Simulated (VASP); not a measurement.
A run of VASP 6.6.1 is set up as follows.

The input INCAR:

```
PREC = Accurate
ENCUT = 520
EDIFF = 1E-6
ISMEAR = 0
SIGMA = 0.1
LREAL = False
LASPH = True
NELM = 100
ALGO = Normal
ISIF = 2
LWAVE = False
LCHARG = False
GGA = PE
NBANDS = 34
```

File KPOINTS:

```
regular mesh
0
Gamma
  12 12 12
```

The input POSCAR:

```
ZrNbGe2
1.0
    1.8891192680      1.0906835179      6.2404361755
   -1.8891192680      1.0906835179      6.2404361755
    0.0000000000     -2.1813670358      6.2404361755
Zr Nb Ge
1 1 2
Direct
    0.0000000000      0.0000000000      0.0000000000
    0.5000000000      0.5000000000      0.5000000000
    0.2463160865      0.2463160865      0.2463160865
    0.7536839135      0.7536839135      0.7536839135
```

Potentials or basis: VASP PAW PBE potentials, release 64 (Zr_sv, Nb_sv, Ge_d).

Run with:

```sh
$ cat potpaw_PBE.64/Zr_sv/POTCAR potpaw_PBE.64/Nb_sv/POTCAR potpaw_PBE.64/Ge_d/POTCAR > POTCAR
$ mpirun -np 1 vasp_std > vasp.out
```

**Question.** What does it give for the band gap on the k mesh?

**Answer.** Zero (an odd number of electrons rules out a gap without spin polarisation).

**Question.** What does it give for the pressure?

**Answer.** 0.0 GPa.

Forces in eV/Å, atoms in the order of the input:
```
Zr   0.000  0.000  0.000
Nb   0.000  0.000  0.000
Ge   0.000  0.000 -0.013
Ge   0.000  0.000  0.013
```

Caveat: an odd number of electrons without spin polarisation forces a metal; a magnetic or distorted state may lie lower.

Time and hardware: the PBE single point behind this (4 atoms in its input) took 12 min of wall time on one MPI rank of Intel Xeon 6975P-C (Granite Rapids). The host was shared, so the time is rough.
